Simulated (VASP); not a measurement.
CaS: single point with PBE

CaS:

```
CELL_PARAMETERS angstrom
0.00000 5.68600 -5.68600
5.68600 5.68600 0.00000
5.68600 0.00000 -5.68600
ATOMIC_POSITIONS crystal
Ca 0.50648 0.00071 0.49322
Ca 0.48820 0.50916 0.50107
Ca 0.00618 0.99892 0.51140
Ca 0.99558 0.49703 0.49391
Ca 0.49715 0.00155 0.99706
Ca 0.49203 0.49849 0.01352
Ca 0.98895 0.00866 0.00299
Ca 0.01090 0.48933 0.00328
S 0.24856 0.75503 0.24413
S 0.26087 0.24557 0.24385
S 0.74757 0.75450 0.23480
S 0.75757 0.24568 0.25003
S 0.24534 0.75274 0.75912
S 0.24415 0.24775 0.74874
S 0.76330 0.74783 0.74739
S 0.75081 0.24607 0.75136
```

| Property | Result |
| --- | --- |
| Program | VASP 6.6.1 |
| Task | single point |
| Functional | PBE |
| Potentials or basis | VASP PAW PBE potentials, release 64 (Ca_sv, S) |
| Cutoff | 500 eV |
| k mesh | 4 × 4 × 4 |
| Occupations | fermi-dirac, width 0.02 eV |
| Spin | no spin polarisation |

```json
{
 "Pressure": "1.1 GPa",
 "Largest force": "0.644 eV/Å",
 "Band gap on the k mesh": "2.34 eV"
}
```

Forces in eV/Å, atoms in the order of the input:
```
Ca   0.082 -0.127 -0.334
Ca  -0.204  0.004 -0.189
Ca  -0.287 -0.221  0.357
Ca   0.344  0.172 -0.100
Ca  -0.334  0.030  0.071
Ca  -0.287  0.575  0.040
Ca  -0.243  0.033 -0.185
Ca   0.066 -0.034  0.475
S    0.159 -0.205 -0.150
S    0.260 -0.208 -0.023
S    0.242 -0.214 -0.461
S    0.376 -0.076  0.053
S   -0.304  0.169 -0.136
S   -0.068  0.298 -0.017
S   -0.062 -0.308  0.259
S    0.259  0.112  0.339
```

Levels at points of the mesh, in eV from the valence-band top:
```
           k point  band 60  band 61  band 62  band 63  band 64  band 65  band 66  band 67  band 68  band 69
(0.00, 0.00, 0.00)    -0.78    -0.77    -0.01    -0.01     0.00     2.34     2.34     2.35     4.14     4.14
(0.50, 0.00, 0.00)    -0.93    -0.74    -0.72    -0.59    -0.57     3.68     3.70     3.77     3.80     3.88
(0.00, 0.50, 0.00)    -0.94    -0.73    -0.71    -0.59    -0.57     3.68     3.70     3.77     3.79     3.86
(0.00, 0.00, 0.50)    -0.94    -0.74    -0.72    -0.59    -0.58     3.68     3.70     3.76     3.80     3.89
(0.50, 0.50, 0.50)    -0.92    -0.75    -0.73    -0.57    -0.56     3.68     3.69     3.72     3.82     3.90
(0.50, 0.50, 0.00)    -1.09    -0.55    -0.55    -0.51    -0.50     3.07     3.10     4.72     4.74     4.78
(0.00, 0.50, 0.50)    -1.09    -0.55    -0.54    -0.50    -0.50     3.08     3.08     4.71     4.72     4.74
(0.50, 0.00, 0.50)    -1.09    -0.56    -0.55    -0.50    -0.50     3.07     3.11     4.70     4.74     4.77
```

Wall time 35 min on 1 thread of Intel(R) Xeon(R) Platinum 8259CL CPU @ 2.50GHz (Skylake/Cascade Lake), on a shared host, peak memory 0.93 GiB.

A k mesh can miss the band edges. Expect the measured gap to be larger: semilocal functionals such as PBE lack the derivative discontinuity.
